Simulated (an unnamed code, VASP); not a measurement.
**One calculation of Al2BN, two programs**

The input INCAR:

```
SYSTEM = Al2BN
ALGO = Normal
EDIFF = 1E-6
EDIFFG = -0.04
ENCUT = 600
GGA = PE
IBRION = 2
ISIF = 3
ISMEAR = 0
LASPH = .TRUE.
LCHARG = .FALSE.
LREAL = .FALSE.
LWAVE = .FALSE.
NELM = 80
NSW = 90
PREC = Accurate
SIGMA = 0.1
```

Contents of KPOINTS:

```
k-points
0
G
  6 6 2
  0 0 0
```

Contents of POSCAR:

```
Al2BN
1.0
    3.0457448639      0.0000000000      0.0000000000
   -0.6925984581      3.3225874554      0.0000000000
   -0.7130398713     -1.1573042006      8.8420544188
Al B N
4 2 2
Direct
    0.8565824371      0.1862466336      0.8274490212
    0.7720184852      0.4389496481      0.3564723453
    0.3146896801      0.5858568779      0.6088556953
    0.4503364996      0.6694276024      0.0425441422
    0.0416213085      0.1268040144      0.0885872170
    0.8614677614      0.0055286319      0.5294001319
    0.4638575839      0.5865832658      0.8193044096
    0.2394262441      0.4006033258      0.2273870374
```

Input for the unnamed code:

```yaml
crystal:
  lattice:
    - [3.0457448639, 0.0, 0.0]
    - [-0.6925984581, 3.3225874554, 0.0]
    - [-0.7130398713, -1.1573042006, 8.8420544188]
  atoms:
    - { symbol: Al, position: [0.8565824371, 0.1862466336, 0.8274490212] }
    - { symbol: Al, position: [0.7720184852, 0.4389496481, 0.3564723453] }
    - { symbol: Al, position: [0.3146896801, 0.5858568779, 0.6088556953] }
    - { symbol: Al, position: [0.4503364996, 0.6694276024, 0.0425441422] }
    - { symbol: B, position: [0.0416213085, 0.1268040144, 0.088587217] }
    - { symbol: B, position: [0.8614677614, 0.0055286319, 0.5294001319] }
    - { symbol: "N", position: [0.4638575839, 0.5865832658, 0.8193044096] }
    - { symbol: "N", position: [0.2394262441, 0.4006033258, 0.2273870374] }
basis:
  ecutwfc: 420
kpoints:
  mp_grid: { grid: [6, 6, 2] }
hamiltonian:
  xc: pbe
scf:
  occupations: { method: gaussian, width: 0.1 }
  lower_state_search: "off"
output:
  forces: true
  stress: true
  eigenvalues: true
relax:
  adjacent_minimum: "off"
  f_tol: 0.04
  max_steps: 70
  cell: { stress_tol: 0.4 }
```

Change from the starting cell: the structure that the rattled cell fell into.

Alike in both runs: task relaxation of cell and atoms; functional PBE; k mesh 6 × 6 × 2; occupations gaussian, width 0.1 eV; no spin polarisation.

```csv
,VASP,unnamed code
version,VASP 6.6.1,unnamed code
potentials or method,"VASP PAW PBE potentials, release 64 (Al, B, N), cutoff 600 eV","scalar-relativistic, plane waves, PAW"
valence electrons in the cell,28,28
```

VASP gave:

* gap on the k mesh at the Fermi level, each at its own relaxed structure (eV): none
* relaxed volume (Å³/atom): 11.18
* relaxed cell length with the largest relative difference (Å): 3.044

**Question.** Which values does the unnamed code return?

**Answer.** gap on the k mesh at the Fermi level, each at its own relaxed structure (eV): none; relaxed volume (Å³/atom): 11.18; relaxed cell length with the largest relative difference (Å): 3.046.

A gap of «none» marks a metal or a gap that the smearing closes.

Cost of the runs:

- unnamed code: 17 s of wall time on 1 thread of an Arm Neoverse V1, started by `dft run input.yaml --threads 1 --pin off --max-ram 2560MiB --backend cpu --events-out ev --progress --plain --runs-dir out`.

Each run was timed once on a shared host, so it is rough. The unnamed code's time covers its whole relaxation, of 2 steps. The unnamed code was a development build.
